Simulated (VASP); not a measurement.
# Ru (P6_3/mmc) in VASP: notebook

Ru is run at these levels: PBEsol; tasks: single point, relaxation of cell and atoms.

Program: VASP 6.6.1. These are calculated values, not measurements. Logs are shortened: lines on timing, memory, paths and dates and some standing lists are left out, and cuts for length are marked.

**1. The cell of the first run**

It takes space group P6_3/mmc (No. 194, hexagonal). The conventional cell has a = 2.698 Å, b = 2.698 Å, c = 4.227 Å, α = 90.00°, β = 90.00°, γ = 120.00°. Within 3.5 Å of Ru (site symmetry -6m2) lie 12 Ru at 2.63 to 2.70 Å.

**2. Single point, PBEsol**

File INCAR:

```
SYSTEM = Ru
PREC = Accurate
ENCUT = 500
EDIFF = 1E-6
ISMEAR = 1
SIGMA = 0.1
LREAL = .False.
LASPH = .True.
NELM = 120
ALGO = Normal
ISIF = 2
LWAVE = .False.
LCHARG = .False.
GGA = PS
NBANDS = 21
GGA_COMPAT = .False.
```

File KPOINTS:

```
Automatic mesh
0
Gamma
  10 10 6
  0 0 0
```

File POSCAR:

```
Ru
1.0
    2.6983259096      0.0000000000      0.0000000000
   -1.3491629548      2.3368187854      0.0000000000
    0.0000000000      0.0000000000      4.2274901764
Ru
2
Direct
    0.3333333333      0.6666666667      0.2500000000
    0.6666666667      0.3333333333      0.7500000000
```

Potentials or basis: VASP PAW PBE potentials, release 64 (Ru_pv).

The run is started by

```sh
cat potpaw_PBE.64/Ru_pv/POTCAR > POTCAR
mpirun -np 1 vasp_std > vasp.out
```

OUTCAR:

```text
SYSTEM = Ru
   PREC = Accurate
   ENCUT = 500
   EDIFF = 1E-6
   ISMEAR = 1
   LREAL = .False.
   LASPH = .True.
   NELM = 120
   ISIF = 2
   GGA = PS

 ion  position               nearest neighbor table
   1  0.333  0.667  0.250-   2 2.63   2 2.63   2 2.63   2 2.63   2 2.63   2 2.63
   2  0.667  0.333  0.750-   1 2.63   1 2.63   1 2.63   1 2.63   1 2.63   1 2.63

  LATTYP: Found a hexagonal cell.
 ALAT       =     2.6983259096
 C/A-ratio  =     1.5667085141

  Lattice vectors:

 A1 = (   2.6983259096,   0.0000000000,   0.0000000000)
 A2 = (  -1.3491629548,   2.3368187854,   0.0000000000)
 A3 = (   0.0000000000,   0.0000000000,   4.2274901764)

Analysis of symmetry for initial positions (statically):
=====================================================================
 Subroutine PRICEL returns:
 Original cell was already a primitive cell.

 Routine SETGRP: Setting up the symmetry group for a
 hexagonal supercell.

 Subroutine GETGRP returns: Found 24 space group operations
 (whereof 12 operations were pure point group operations)
 out of a pool of 24 trial point group operations.

The static configuration has the point symmetry D_3d.
 The point group associated with its full space group is D_6h.

Analysis of symmetry for dynamics (positions and initial velocities):
=====================================================================
 Subroutine PRICEL returns:
 Original cell was already a primitive cell.

 Routine SETGRP: Setting up the symmetry group for a
 hexagonal supercell.

 Subroutine GETGRP returns: Found 24 space group operations
 (whereof 12 operations were pure point group operations)
 out of a pool of 24 trial point group operations.

The dynamic configuration has the point symmetry D_3d.
 The point group associated with its full space group is D_6h.

 Subroutine INISYM returns: Found 24 space group operations
 (whereof 12 operations are pure point group operations),
 and found     1 'primitive' translations

----------------------------------------------------------------------------------------

                                     Primitive cell

  volume of cell :      26.6564

  direct lattice vectors                    reciprocal lattice vectors
     2.698325910  0.000000000  0.000000000     0.370600155  0.213966099  0.000000000
    -1.349162955  2.336818785  0.000000000     0.000000000  0.427932198  0.000000000
     0.000000000  0.000000000  4.227490176     0.000000000  0.000000000  0.236546972

  length of vectors
     2.698325910  2.698325910  4.227490176     0.427932198  0.427932198  0.236546972

  position of ions in fractional coordinates (direct lattice)
     0.333333333  0.666666667  0.250000000
     0.666666667  0.333333333  0.750000000

  ion indices of the primitive-cell ions
   primitive index   ion index
                 1           1
                 2           2

----------------------------------------------------------------------------------------

 KPOINTS: Automatic mesh

Automatic generation of k-mesh.
 Grid dimensions read from file:
 generate k-points for:   10   10    6

 Generating k-lattice:

  Cartesian coordinates                     Fractional coordinates (reciprocal lattice)
     0.037060015  0.021396610  0.000000000     0.100000000 -0.000000000  0.000000000
     0.000000000  0.042793220  0.000000000     0.000000000  0.100000000  0.000000000
     0.000000000  0.000000000  0.039424495     0.000000000  0.000000000  0.166666667

  Length of vectors
     0.042793220  0.042793220  0.039424495

  Shift w.r.t. Gamma in fractional coordinates (k-lattice)
     0.000000000  0.000000000  0.000000000

 Subroutine IBZKPT returns following result:
 ===========================================

 Found     56 irreducible k-points:

 Following reciprocal coordinates:
            Coordinates               Weight
  0.000000  0.000000  0.000000      1.000000
  0.100000  0.000000  0.000000      6.000000
  0.200000  0.000000  0.000000      6.000000
  0.300000 -0.000000  0.000000      6.000000
  0.400000 -0.000000  0.000000      6.000000
  0.500000  0.000000  0.000000      3.000000
[... 16 lines left out ...]
  0.300000  0.100000  0.166667     24.000000
  0.400000  0.100000  0.166667     24.000000
 [... further k-points ...]
   k-points           NKPTS =     56   k-points in BZ     NKDIM =     56   number of bands    NBANDS=     21
   number of dos      NEDOS =    301   number of ions     NIONS =      2
   total plane-waves  NPLWV =  12800
   dimension x,y,z NGX =    20 NGY =   20 NGZ =   32
   dimension x,y,z NGXF=    40 NGYF=   40 NGZF=   64
   ions per type =               2
   NGX,Y,Z   is equivalent  to a cutoff of  12.32, 12.32, 12.58 a.u.
   NGXF,Y,Z  is equivalent  to a cutoff of  24.64, 24.64, 25.17 a.u.
 SYSTEM =  Ru
   PREC   = accura    normal or accurate (medium, high low for compatibility)
   ISTART =      0    job   : 0-new  1-cont  2-samecut
   ICHARG =      2    charge: 1-file 2-atom 10-const
   ISPIN  =      1    spin polarized calculation?
   LNONCOLLINEAR =      F non collinear calculations
   LSORBIT =      F    spin-orbit coupling
   LASPH  =      T    aspherical Exc in radial PAW
   ENCUT  =  500.0 eV  36.75 Ry    6.06 a.u.   4.92  4.92  7.71*2*pi/ulx,y,z
   NELM   =    120;   NELMIN=  2; NELMDL= -5     # of ELM steps
   EDIFF  = 0.1E-05   stopping-criterion for ELM
   LREAL  =      F    real-space projection
   EDIFFG = 0.1E-04   stopping-criterion for IOM
   NSW    =      0    number of steps for IOM
   IBRION =     -1    ionic relax: 0-MD 1-quasi-New 2-CG
   NFREE  =      0    steps in history (QN), initial steepest desc. (CG)
   ISIF   =      2    stress and relaxation
   ISYM   =      2    0-nonsym 1-usesym 2-fastsym
   POTIM  = 0.5000    time-step for ionic-motion
   TEBEG  =    0.0;   TEEND  =   0.0 temperature during run
   PSTRESS=    0.0 pullay stress
   NELECT =      28.0000    total number of electrons
   NUPDOWN=      -1.0000    fix difference up-down
   EMIN   =  10.00;   EMAX   =-10.00  energy-range for DOS
   EFERMI =   0.00;   METHOD = LEGACY
   ISMEAR =     1;   SIGMA  =   0.10  broadening in eV -4-tet -1-fermi 0-gaus
   EFERMI_NEDOS =   21; number of points for ismear=-14 and -15
   IALGO  =     38    algorithm
   IMIX   =      4    mixing-type and parameters
     AMIX     =   0.40;   BMIX     =  1.00
     AMIX_MAG =   1.60;   BMIX_MAG =  1.00
  volume/ion in A,a.u.               =      13.33        89.94
  Fermi-wavevector in a.u.,A,eV,Ry     =   1.664154  3.144795 37.680087  2.769408
  Thomas-Fermi vector in A             =   2.750747
   LORBIT       =      0    0 simple, 1 ext, 2 COOP (PROOUT), +10 PAW based schemes
   GGA     = PS    functional components
   LHFCALC =     F    Hartree Fock is set to
   AEXX    =    0.0000 exact exchange contribution
   IVDW    =     0    specifies the selected vdW correction
   LEPSILON=     F    determine dielectric tensor
   LRPA    =     F    only Hartree local field effects (RPA)
 non-spin polarized calculation
 Methfessel and Paxton  Order N= 1 SIGMA  =   0.10
  energy-cutoff  :      500.00
  volume of cell :       26.66
 maximum number of plane-waves:       699
 NGX is ok and might be reduce to    20

 number of electron      27.9999996 magnetization

 Free energy of the ion-electron system (eV)
  ---------------------------------------------------
  ext. energy  EPLUGINS =         0.00000000
  ---------------------------------------------------
  free energy    TOTEN  =       -20.32295316 eV

  energy without entropy =      -20.32187033  energy(sigma->0) =      -20.32259222

 E-fermi :  13.0795     XC(G=0): -14.3956

 val. band max:       13.0573697246   @ k =   0.1000   0.1000   0.3333
 cond. band min:      13.0981874330   @ k =   0.3000   0.1000   0.1667
 fundamental gap:      0.0408177085
 Fermi energy:        13.0795248940

 k-point     1 :       0.0000    0.0000    0.0000
  band No.  band energies     occupation
      1     -30.6556      2.00000
      2     -29.6542      2.00000
      3     -29.6542      2.00000
      4     -29.4635      2.00000
      5     -29.4635      2.00000
      6     -29.4084      2.00000
[... 13 lines left out ...]
     20      23.2916      0.00000
     21      23.7089      0.00000

 k-point     2 :       0.1000    0.0000    0.0000
  band No.  band energies     occupation
      1     -30.6194      2.00000
      2     -29.7283      2.00000
      3     -29.6796      2.00000
      4     -29.5409      2.00000
      5     -29.4732      2.00000
      6     -29.4262      2.00000
[... 13 lines left out ...]
     20      23.2916      0.00000
     21      23.6551      0.00000

 k-point     3 :       0.2000    0.0000    0.0000
  band No.  band energies     occupation
      1     -30.5176      2.00000
      2     -29.9224      2.00000
      3     -29.7433      2.00000
      4     -29.7375      2.00000
      5     -29.5010      2.00000
      6     -29.4798      2.00000
[... 13 lines left out ...]
     20      23.2913      0.00000
     21      23.4879      0.00000

 k-point     4 :       0.3000   -0.0000    0.0000
  band No.  band energies     occupation
      1     -30.3708      2.00000
      2     -30.1624      2.00000
      3     -29.9696      2.00000
      4     -29.8181      2.00000
      5     -29.5665      2.00000
      6     -29.5384      2.00000
[... 13 lines left out ...]
     20      23.2909      0.00000
     21      23.3410      0.00000

 k-point     5 :       0.4000   -0.0000    0.0000
  band No.  band energies     occupation
      1     -30.3559      2.00000
      2     -30.2169      2.00000
      3     -30.1497      2.00000
      4     -29.8763      2.00000
      5     -29.6715      2.00000
      6     -29.5702      2.00000
[... 13 lines left out ...]
     20      23.2906      0.00000
     21      23.9275      0.00000
[... 382 lines left out ...]
     20      23.2914      0.00000
     21      24.9789      0.00000

 k-point    22 :       0.2000    0.1000    0.1667
  band No.  band energies     occupation
      1     -30.4116      2.00000
      2     -30.0088      2.00000
      3     -29.9486      2.00000
      4     -29.7723      2.00000
      5     -29.5761      2.00000
      6     -29.5321      2.00000
[... 13 lines left out ...]
     20      23.2912      0.00000
     21      25.1260      0.00000

 k-point    23 :       0.3000    0.1000    0.1667
  band No.  band energies     occupation
      1     -30.3868      2.00000
      2     -30.1812      2.00000
      3     -30.0530      2.00000
      4     -29.8602      2.00000
      5     -29.6410      2.00000
      6     -29.5930      2.00000
[... 13 lines left out ...]
     20      23.2907      0.00000
     21      24.4822      0.00000

 k-point    24 :       0.4000    0.1000    0.1667
  band No.  band energies     occupation
      1     -30.4552      2.00000
      2     -30.2623      2.00000
      3     -30.0434      2.00000
      4     -29.8943      2.00000
      5     -29.7110      2.00000
      6     -29.6321      2.00000
[... 13 lines left out ...]
     20      23.2887      0.00000
     21      23.8508      0.00000

 [... further k-points ...]

------------------------ aborting loop because EDIFF is reached ----------------------------------------

  FORCE on cell =-STRESS in cart. coord.  units (eV):
  Direction    XX          YY          ZZ          XY          YZ          ZX
  --------------------------------------------------------------------------------------
  -------------------------------------------------------------------------------------
  Total        0.0030709      0.0030709     -0.0182165     -0.0000000     -0.0000000      0.0000000
  in kB        0.1845763      0.1845763     -1.0948946     -0.0000000     -0.0000000      0.0000000
  external PRESSURE =      -0.2419140 kB  Pullay stress =       0.0000000 kB

 VOLUME and BASIS-vectors are now :
 -----------------------------------------------------------------------------
  energy-cutoff  :      500.00
  volume of cell :       26.66
      direct lattice vectors                 reciprocal lattice vectors
     2.698325910  0.000000000  0.000000000     0.370600155  0.213966099  0.000000000
    -1.349162955  2.336818785  0.000000000     0.000000000  0.427932198  0.000000000
     0.000000000  0.000000000  4.227490176     0.000000000  0.000000000  0.236546972

 POSITION                                       TOTAL-FORCE (eV/Angst)
 -----------------------------------------------------------------------------------
     -0.00000      1.55788      1.05687         0.000000      0.000000      0.000000
      1.34916      0.77894      3.17062         0.000000     -0.000000      0.000000
 -----------------------------------------------------------------------------------
    total drift:                               -0.000000      0.000000     -0.000000

  FREE ENERGIE OF THE ION-ELECTRON SYSTEM (eV)
  ---------------------------------------------------
  free  energy   TOTEN  =       -20.3229531588 eV

  energy  without entropy=      -20.3218703303  energy(sigma->0) =      -20.32259222
```

Wall time 21 s (1 thread of Intel Xeon Platinum 8259CL at 2.50GHz (Skylake/Cascade Lake), shared host); peak memory 0.15 GiB.

Results:

- Free energy: -20.3230 eV
- Pressure: 0.0 GPa
- Band gap on the k mesh: zero (bands 14 and 15 overlap by 3.30 eV)

Caveat: the PAW data sets were made with another functional, which shifts forces and pressure a little.

**3. Relaxation of cell and atoms, PBEsol**

This run uses another cell than the first one, of 13.57 Å³/atom.

File INCAR:

```
SYSTEM = Ru
ALGO = Normal
EDIFF = 1E-7
EDIFFG = -0.01
ENCUT = 500
GGA = PS
GGA_COMPAT = .False.
IBRION = 2
ISIF = 3
ISMEAR = 1
LASPH = .True.
LCHARG = .False.
LREAL = .False.
LWAVE = .False.
NELM = 120
NELMIN = 4
NSW = 80
PREC = Accurate
SIGMA = 0.1
```

File KPOINTS:

```
k-points
0
Gamma
  10 10 6
  0 0 0
```

File POSCAR:

```
Ru
1.0
    2.7058000000      0.0000000000      0.0000000000
   -1.3529000000      2.3432915376      0.0000000000
    0.0000000000      0.0000000000      4.2819000000
Ru
2
Direct
    0.3333333333      0.6666666667      0.2500000000
    0.6666666667      0.3333333333      0.7500000000
```

Potentials or basis: VASP PAW PBE potentials, release 64 (Ru_pv).

The run is started by

```sh
cat potpaw_PBE.64/Ru_pv/POTCAR > POTCAR
mpirun -np 1 vasp_std > vasp.out
```

Wall time 92 s (1 thread of Intel Xeon Platinum 8259CL at 2.50GHz (Skylake/Cascade Lake), shared host); peak memory 0.15 GiB.

It converged, with:

| Item | Value |
| --- | --- |
| Free energy | -20.3233 eV |
| Relaxed volume | 13.33 Å³/atom |
| Relaxed cell | a = 2.698 Å, b = 2.698 Å, c = 4.227 Å, α = 90.00°, β = 90.00°, γ = 120.00° |
| Space group after relaxing (to 0.1 Å) | P6_3/mmc (No. 194) |
| Energy gained by relaxing | 6.5 meV/atom |
| Ionic steps | 6 |
| Pressure after relaxing | 0.0 GPa |
| Band gap on the k mesh | zero (bands 14 and 15 overlap by 3.30 eV) |

The path:
| step | energy change (eV) | largest force (eV/Å) | pressure (GPa) | volume (Å³) |
| --- | --- | --- | --- | --- |
| 1 | 0.0000 | 0.0000 | -6.27 | 27.15 |
| 2 | 0.1026 | 0.0000 | 24.35 | 25.11 |
| 3 | -0.0122 | 0.0000 | 0.22 | 26.63 |
| 4 | -0.0122 | 0.0000 | 0.40 | 26.62 |
| 5 | -0.0125 | 0.0000 | -0.27 | 26.68 |
| 6 | -0.0129 | 0.0000 | 0.01 | 26.65 |

Final structure:
```yaml
crystal:
  lattice:
    - [2.69839, 0.00000, 0.00000]
    - [-1.34919, 2.33687, 0.00000]
    - [0.00000, 0.00000, 4.22675]
  atoms:
    - { symbol: Ru, position: [0.33333, 0.66667, 0.25000] }
    - { symbol: Ru, position: [0.66667, 0.33333, 0.75000] }
```

Levels at points of the mesh, in eV from the Fermi level:
| k point | band 10 | band 11 | band 12 | band 13 | band 14 | band 15 | band 16 | band 17 | band 18 |
| --- | --- | --- | --- | --- | --- | --- | --- | --- | --- |
| (0.00, 0.00, 0.00) | -2.73 | -2.45 | -2.00 | -2.00 | -1.55 | -1.55 | 1.19 | 1.19 | 1.34 |
| (0.50, 0.00, 0.00) | -3.22 | -2.11 | -1.94 | -1.56 | 1.38 | 1.83 | 2.00 | 4.09 | 6.15 |
| (0.00, 0.00, 0.50) | -2.93 | -2.93 | -2.93 | -2.78 | -2.78 | 0.54 | 0.54 | 0.54 | 0.54 |
| (0.50, 0.00, 0.50) | -4.68 | -1.17 | -1.17 | 0.39 | 0.39 | 1.66 | 1.66 | 3.39 | 3.39 |

Caveat: the PAW data sets were made with another functional, which shifts forces and pressure a little.

The gap in the log of VASP goes by the Fermi energy; the results here count the filled bands.